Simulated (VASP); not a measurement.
# Al in VASP: single point with PBE

Aim: the single point of Al with PBE.

Program: VASP 6.6.1. These are calculated values, not measurements. Logs are shortened: lines on timing, memory, paths and dates and some standing lists are left out, and cuts for length are marked.

## (1) The cell of the first run

The cell holds a slab with vacuum, 4 atoms: a = 3.003 Å, b = 3.003 Å, c = 27.527 Å, α = 90.00°, β = 90.00°, γ = 120.00°.

## (2) Single point, PBE

File INCAR:

```
SYSTEM = Al
PREC = Accurate
ENCUT = 400
EDIFF = 1E-6
ISMEAR = 1
SIGMA = 0.1
LREAL = .False.
LASPH = .True.
NELM = 120
ALGO = Normal
ISIF = 2
LWAVE = .False.
LCHARG = .True.
LDIPOL = .True.
IDIPOL = 3
DIPOL = 0.5 0.5 0.643
GGA = PE
LELF = .True.
LVHAR = .True.
LVACPOTAV = .True.
NBANDS = 14
GGA_COMPAT = .False.
NELMDL = -8
```

File KPOINTS:

```
regular mesh
0
Gamma
  15 15 1
  0 0 0
```

File POSCAR:

```
Al
1.0
    3.0028735925      0.0000000291      0.0000000000
   -1.5014368215      2.6005648009      0.0000000000
    0.0000000000      0.0000000000     27.5270683926
Al
4
Direct
    1.0000000000      0.0000000000      0.5239663627
    0.6666666667      0.3333333333      0.6034203771
    0.3333333333      0.6666666667      0.6821055756
    1.0000000000      0.0000000000      0.7627149745
```

Potentials or basis: VASP PAW PBE potentials, release 64 (Al).

On the command line:

```console
$ cat potpaw_PBE.64/Al/POTCAR > POTCAR
$ mpirun -np 1 vasp_std > vasp.out
```

OUTCAR:

```text
SYSTEM = Al
   PREC = Accurate
   ENCUT = 400
   EDIFF = 1E-6
   ISMEAR = 1
   LREAL = .False.
   LASPH = .True.
   NELM = 120
   ISIF = 2
   GGA = PE
   NELMDL = -8

 ion  position               nearest neighbor table
   1  0.000  0.000  0.524-   2 2.79   2 2.79   2 2.79
   2  0.667  0.333  0.603-   3 2.77   3 2.77   3 2.77   1 2.79   1 2.79   1 2.79
   3  0.333  0.667  0.682-   2 2.77   2 2.77   2 2.77   4 2.82   4 2.82   4 2.82
   4  0.000  0.000  0.763-   3 2.82   3 2.82   3 2.82

  LATTYP: Found a hexagonal cell.
 ALAT       =     3.0028735925
 C/A-ratio  =     9.1669088107

  Lattice vectors:

 A1 = (   3.0028735925,   0.0000000291,   0.0000000000)
 A2 = (  -1.5014368215,   2.6005648009,   0.0000000000)
 A3 = (   0.0000000000,   0.0000000000,  27.5270683926)

Analysis of symmetry for initial positions (statically):
=====================================================================
 Subroutine PRICEL returns:
 Original cell was already a primitive cell.

 Routine SETGRP: Setting up the symmetry group for a
 hexagonal supercell.

 Subroutine GETGRP returns: Found  6 space group operations
 (whereof  6 operations were pure point group operations)
 out of a pool of 24 trial point group operations.

The static configuration has the point symmetry C_3v.

Analysis of symmetry for dynamics (positions and initial velocities):
=====================================================================
 Subroutine PRICEL returns:
 Original cell was already a primitive cell.

 Routine SETGRP: Setting up the symmetry group for a
 hexagonal supercell.

 Subroutine GETGRP returns: Found  6 space group operations
 (whereof  6 operations were pure point group operations)
 out of a pool of 24 trial point group operations.

The dynamic configuration has the point symmetry C_3v.

 Subroutine INISYM returns: Found  6 space group operations
 (whereof  6 operations are pure point group operations),
 and found     1 'primitive' translations

----------------------------------------------------------------------------------------

                                     Primitive cell

  volume of cell :     214.9635

  direct lattice vectors                    reciprocal lattice vectors
     3.002873592  0.000000029  0.000000000     0.333014349  0.192265928  0.000000000
    -1.501436822  2.600564801  0.000000000    -0.000000004  0.384531850  0.000000000
     0.000000000  0.000000000 27.527068393     0.000000000  0.000000000  0.036327879

  length of vectors
     3.002873592  3.002873593 27.527068393     0.384531850  0.384531850  0.036327879

  position of ions in fractional coordinates (direct lattice)
     0.000000000  0.000000000  0.523966363
     0.666666667  0.333333333  0.603420377
     0.333333333  0.666666667  0.682105576
     0.000000000  0.000000000  0.762714974

  ion indices of the primitive-cell ions
   primitive index   ion index
                 1           1
                 2           2
                 3           3
                 4           4

----------------------------------------------------------------------------------------

 KPOINTS: regular mesh

Automatic generation of k-mesh.
 Grid dimensions read from file:
 generate k-points for:   15   15    1

 Generating k-lattice:

  Cartesian coordinates                     Fractional coordinates (reciprocal lattice)
     0.022200957  0.012817729  0.000000000     0.066666667  0.000000000  0.000000000
    -0.000000000  0.025635457  0.000000000     0.000000000  0.066666667  0.000000000
     0.000000000  0.000000000  0.036327879     0.000000000  0.000000000  1.000000000

  Length of vectors
     0.025635457  0.025635457  0.036327879

  Shift w.r.t. Gamma in fractional coordinates (k-lattice)
     0.000000000  0.000000000  0.000000000

 Subroutine IBZKPT returns following result:
 ===========================================

 Found     27 irreducible k-points:

 Following reciprocal coordinates:
            Coordinates               Weight
  0.000000  0.000000  0.000000      1.000000
  0.066667  0.000000  0.000000      6.000000
  0.133333  0.000000  0.000000      6.000000
  0.200000  0.000000  0.000000      6.000000
  0.266667  0.000000  0.000000      6.000000
  0.333333 -0.000000  0.000000      6.000000
[... 16 lines left out ...]
  0.333333  0.200000  0.000000     12.000000
  0.400000  0.200000  0.000000      6.000000
 [... further k-points ...]
   k-points           NKPTS =     27   k-points in BZ     NKDIM =     27   number of bands    NBANDS=     14
   number of dos      NEDOS =    301   number of ions     NIONS =      4
   total plane-waves  NPLWV =  72000
   dimension x,y,z NGX =    20 NGY =   20 NGZ =  180
   dimension x,y,z NGXF=    40 NGYF=   40 NGZF=  360
   ions per type =               4
   NGX,Y,Z   is equivalent  to a cutoff of  11.07, 11.07, 10.87 a.u.
   NGXF,Y,Z  is equivalent  to a cutoff of  22.14, 22.14, 21.74 a.u.
 SYSTEM =  Al
   PREC   = accura    normal or accurate (medium, high low for compatibility)
   ISTART =      0    job   : 0-new  1-cont  2-samecut
   ICHARG =      2    charge: 1-file 2-atom 10-const
   ISPIN  =      1    spin polarized calculation?
   LNONCOLLINEAR =      F non collinear calculations
   LSORBIT =      F    spin-orbit coupling
   LASPH  =      T    aspherical Exc in radial PAW
   ENCUT  =  400.0 eV  29.40 Ry    5.42 a.u.   4.90  4.90 44.89*2*pi/ulx,y,z
   NELM   =    120;   NELMIN=  2; NELMDL= -8     # of ELM steps
   EDIFF  = 0.1E-05   stopping-criterion for ELM
   LREAL  =      F    real-space projection
   EDIFFG = 0.1E-04   stopping-criterion for IOM
   NSW    =      0    number of steps for IOM
   IBRION =     -1    ionic relax: 0-MD 1-quasi-New 2-CG
   NFREE  =      0    steps in history (QN), initial steepest desc. (CG)
   ISIF   =      2    stress and relaxation
   ISYM   =      2    0-nonsym 1-usesym 2-fastsym
   POTIM  = 0.5000    time-step for ionic-motion
   TEBEG  =    0.0;   TEEND  =   0.0 temperature during run
   PSTRESS=    0.0 pullay stress
   NELECT =      12.0000    total number of electrons
   NUPDOWN=      -1.0000    fix difference up-down
   EMIN   =  10.00;   EMAX   =-10.00  energy-range for DOS
   EFERMI =   0.00;   METHOD = LEGACY
   ISMEAR =     1;   SIGMA  =   0.10  broadening in eV -4-tet -1-fermi 0-gaus
   EFERMI_NEDOS =   21; number of points for ismear=-14 and -15
   IALGO  =     38    algorithm
   IMIX   =      4    mixing-type and parameters
     AMIX     =   0.40;   BMIX     =  1.00
     AMIX_MAG =   1.60;   BMIX_MAG =  1.00
  volume/ion in A,a.u.               =      53.74       362.66
  Fermi-wavevector in a.u.,A,eV,Ry     =   0.625672  1.182349  5.326218  0.391466
  Thomas-Fermi vector in A             =   1.686659
   LORBIT       =      0    0 simple, 1 ext, 2 COOP (PROOUT), +10 PAW based schemes
   GGA     = PE    functional components
   LHFCALC =     F    Hartree Fock is set to
   AEXX    =    0.0000 exact exchange contribution
   IVDW    =     0    specifies the selected vdW correction
   LEPSILON=     F    determine dielectric tensor
   LRPA    =     F    only Hartree local field effects (RPA)
 non-spin polarized calculation
 Methfessel and Paxton  Order N= 1 SIGMA  =   0.10
  energy-cutoff  :      400.00
  volume of cell :      214.96
 maximum number of plane-waves:      3987
 NGX is ok and might be reduce to    20

 dipolmoment           0.000000      0.000000      0.000945 electrons x Angstroem

 number of electron      12.0000000 magnetization

 dipolmoment           0.000000      0.000000     -0.000635 electrons x Angstroem

 Free energy of the ion-electron system (eV)
  ---------------------------------------------------
  ext. energy  EPLUGINS =         0.00000000
  ---------------------------------------------------
  free energy    TOTEN  =       -13.99777265 eV

  energy without entropy =      -13.99400864  energy(sigma->0) =      -13.99651798

 E-fermi :  -0.3796     XC(G=0):  -3.9004

 val. band max:       -0.3796882016   @ k =   0.3333   0.2000   0.0000
 cond. band min:      -0.3633274967   @ k =   0.4000   0.1333   0.0000
 fundamental gap:      0.0163607048
 Fermi energy:        -0.3795775914

 k-point     1 :       0.0000    0.0000    0.0000
  band No.  band energies     occupation
      1     -10.8046      2.00000
      2      -9.5835      2.00000
      3      -7.7823      2.00000
      4      -5.2384      2.00000
      5      -2.9417      2.00000
      6       0.2415     -0.00000
      7       2.5373      0.00000
      8       3.5716      0.00000
      9       3.7774      0.00000
     10       4.6502      0.00000
     11       4.7509      0.00000
     12       6.3149      0.00000
     13       6.4137      0.00000
     14       8.5028      0.00000

 k-point     2 :       0.0667    0.0000    0.0000
  band No.  band energies     occupation
      1     -10.7077      2.00000
      2      -9.4871      2.00000
      3      -7.6867      2.00000
      4      -5.1430      2.00000
      5      -2.8513      2.00000
      6       0.3314     -0.00000
      7       2.6279      0.00000
      8       3.6668      0.00000
      9       3.8748      0.00000
     10       4.7399      0.00000
     11       4.8453      0.00000
     12       6.3882      0.00000
     13       6.4849      0.00000
     14       7.1343      0.00000

 k-point     3 :       0.1333    0.0000    0.0000
  band No.  band energies     occupation
      1     -10.4172      2.00000
      2      -9.1985      2.00000
      3      -7.4006      2.00000
      4      -4.8573      2.00000
      5      -2.5805      2.00000
      6       0.5968     -0.00000
      7       2.8862      0.00000
      8       3.9393      0.00000
      9       4.1603      0.00000
     10       4.7581      0.00000
     11       5.0828      0.00000
     12       5.2345      0.00000
     13       5.9306      0.00000
     14       6.6787      0.00000

 k-point     4 :       0.2000    0.0000    0.0000
  band No.  band energies     occupation
      1      -9.9343      2.00000
      2      -8.7186      2.00000
      3      -6.9251      2.00000
      4      -4.3832      2.00000
      5      -2.1315      2.00000
      6       1.0025     -0.00000
      7       2.5715      0.00000
      8       3.4818      0.00000
      9       3.7983      0.00000
     10       4.4585      0.00000
     11       4.6624      0.00000
     12       5.3540      0.00000
     13       5.6026      0.00000
     14       5.6550      0.00000

 k-point     5 :       0.2667    0.0000    0.0000
  band No.  band energies     occupation
      1      -9.2609      2.00000
      2      -8.0495      2.00000
      3      -6.2627      2.00000
      4      -3.7250      2.00000
      5      -1.5155      2.00000
      6       0.4640     -0.00000
      7       1.5227     -0.00000
      8       2.0309      0.00000
      9       3.3674      0.00000
     10       4.1271      0.00000
     11       5.1181      0.00000
[... 276 lines left out ...]
 k-point    22 :       0.2667    0.2000    0.0000
  band No.  band energies     occupation
      1      -7.2587      2.00000
      2      -6.0617      2.00000
      3      -4.3022      2.00000
      4      -1.9166      2.00000
      5      -1.5875      2.00000
      6      -0.4874      2.06290
      7      -0.3494      0.51403
      8       0.4053     -0.00000
      9       0.9290     -0.00000
     10       1.3771     -0.00000
     11       2.6844      0.00000
     12       3.5148      0.00000
     13       4.1331      0.00000
     14       5.2340      0.00000

 k-point    23 :       0.3333    0.2000    0.0000
  band No.  band energies     occupation
      1      -6.1270      2.00000
      2      -4.9420      2.00000
      3      -3.3654      2.00000
      4      -3.2007      2.00000
      5      -2.1315      2.00000
      6      -0.8073      2.00000
      7      -0.4873      2.06283
      8      -0.3797      1.00187
      9       0.6934     -0.00000
     10       1.5484     -0.00000
     11       2.1412      0.00000
     12       2.5343      0.00000
     13       4.3040      0.00000
     14       4.6444      0.00000

 k-point    24 :       0.4000    0.2000    0.0000
  band No.  band energies     occupation
      1      -4.8255      2.00000
      2      -4.8153      2.00000
      3      -3.7170      2.00000
      4      -3.5897      2.00000
      5      -2.0757      2.00000
      6      -1.6420      2.00000
      7      -0.7160      2.00002
      8       0.1875     -0.00000
      9       0.8512     -0.00000
     10       0.9445     -0.00000
     11       2.2158      0.00000
     12       2.6978      0.00000
     13       3.1844      0.00000
     14       4.7269      0.00000

 [... further k-points ...]
[... 5 lines left out ...]
  --------------------------------------------------------------------------------------
  -------------------------------------------------------------------------------------
  Total       -2.9202470     -2.9202470      1.0691235      0.0000000     -0.0000000     -0.0000000
  in kB      -21.7653409    -21.7653409      7.9684480      0.0000000     -0.0000000     -0.0000000
  external PRESSURE =     -11.8540779 kB  Pullay stress =       0.0000000 kB

 VOLUME and BASIS-vectors are now :
 -----------------------------------------------------------------------------
  energy-cutoff  :      400.00
  volume of cell :      214.96
      direct lattice vectors                 reciprocal lattice vectors
     3.002873592  0.000000029  0.000000000     0.333014349  0.192265928  0.000000000
    -1.501436822  2.600564801  0.000000000    -0.000000004  0.384531850  0.000000000
     0.000000000  0.000000000 27.527068393     0.000000000  0.000000000  0.036327879

 POSITION                                       TOTAL-FORCE (eV/Angst)
 -----------------------------------------------------------------------------------
      0.00000      0.00000     14.42326         0.000000      0.000000     -0.201320
      1.50144      0.86685     16.61039         0.000000     -0.000000      0.003191
     -0.00000      1.73371     18.77637        -0.000000     -0.000000      0.104044
      0.00000      0.00000     20.99531        -0.000000      0.000000      0.094084
 -----------------------------------------------------------------------------------
    total drift:                                0.000000     -0.000000     -0.000007

  FREE ENERGIE OF THE ION-ELECTRON SYSTEM (eV)
  ---------------------------------------------------
  free  energy   TOTEN  =       -13.9977726539 eV

  energy  without entropy=      -13.9940086412  energy(sigma->0) =      -13.99651798

 vacuum level on the upper side and lower side of the slab         3.760         3.775
```

Wall time 3.5 min (1 thread of Intel Xeon (Emerald Rapids), shared host); peak memory 0.26 GiB.

Results:

```yaml
Free_energy: -13.9978 eV
Largest_force: 0.201 eV/Å
Band_gap_on_the_k_mesh: zero (bands 6 and 7 overlap by 2.31 eV)
```

Forces on the atoms (eV/Å):
```
Al   0.000  0.000 -0.201
Al   0.000  0.000  0.003
Al   0.000  0.000  0.104
Al   0.000  0.000  0.094
```
